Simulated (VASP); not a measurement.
Set up this calculation in VASP 6.6.1, as the native input.

```
Task                   : single point
Functional             : PBEsol
Potentials or basis    : VASP PAW PBE potentials, release 64 (Se, Sn_d)
Cutoff                 : 400 eV
k mesh                 : 12 × 12 × 1
Occupations            : gaussian, width 0.02 eV
Spin                   : no spin polarisation
Dipole correction      : yes
Further INCAR settings : ALGO = Normal; EDIFF = 1e-06; NBANDS = 64; NELMDL = -8
```

The structure of SnSe2 lies in POSCAR:

```
SnSe2
1.0
    3.8366152600      0.0000000000      0.0000000000
   -1.9183076300      3.3226062790      0.0000000000
    0.0000000000      0.0000000000     62.4128568700
Se Sn
8 4
Direct
    0.6666666667      0.3333333333      0.3301116989
    0.3333333333      0.6666666667      0.3812539806
    0.6666666667      0.3333333333      0.4262638826
    0.3333333333      0.6666666667      0.4773690262
    0.6666666667      0.3333333333      0.5226309738
    0.3333333333      0.6666666667      0.5737361174
    0.6666666667      0.3333333333      0.6187460194
    0.3333333333      0.6666666667      0.6698883011
    0.0000000000      0.0000000000      0.3556748381
    0.0000000000      0.0000000000      0.4518179072
    0.0000000000      0.0000000000      0.5481820928
    0.0000000000      0.0000000000      0.6443251619
```

These files were run (other wordings do the same):

INCAR

```
PREC = Accurate
ENCUT = 400
EDIFF = 1E-6
ISMEAR = 0
SIGMA = 0.02
LREAL = False
LASPH = True
NELM = 120
ALGO = Normal
ISIF = 2
LWAVE = False
LCHARG = False
LDIPOL = True
IDIPOL = 3
DIPOL = 0.5 0.5 0.500
GGA = PS
NBANDS = 64
GGA_COMPAT = False
NELMDL = -8
```

KPOINTS

```
Automatic mesh
0
Gamma
  12 12 1
```

Potentials or basis: VASP PAW PBE potentials, release 64 (Se, Sn_d).

Run with:

```bash
$ cat potpaw_PBE.64/Se/POTCAR potpaw_PBE.64/Sn_d/POTCAR > POTCAR
$ mpirun -np 1 vasp_std > vasp.out
```

It gave:

```json
{"Largest force": "0.167 eV/Å", "Band gap on the k mesh": "0.49 eV (least direct gap 0.81 eV)"}
```

Caveat: semilocal functionals underestimate gaps, and a narrow one can read as zero; the PAW data sets were made with another functional, which shifts forces and pressure a little; spin-orbit coupling is left out, which moves the levels of the heavy elements.

It took 41 min on 1 thread of Intel Xeon 8259CL (shared host), peak memory 0.9 GiB.
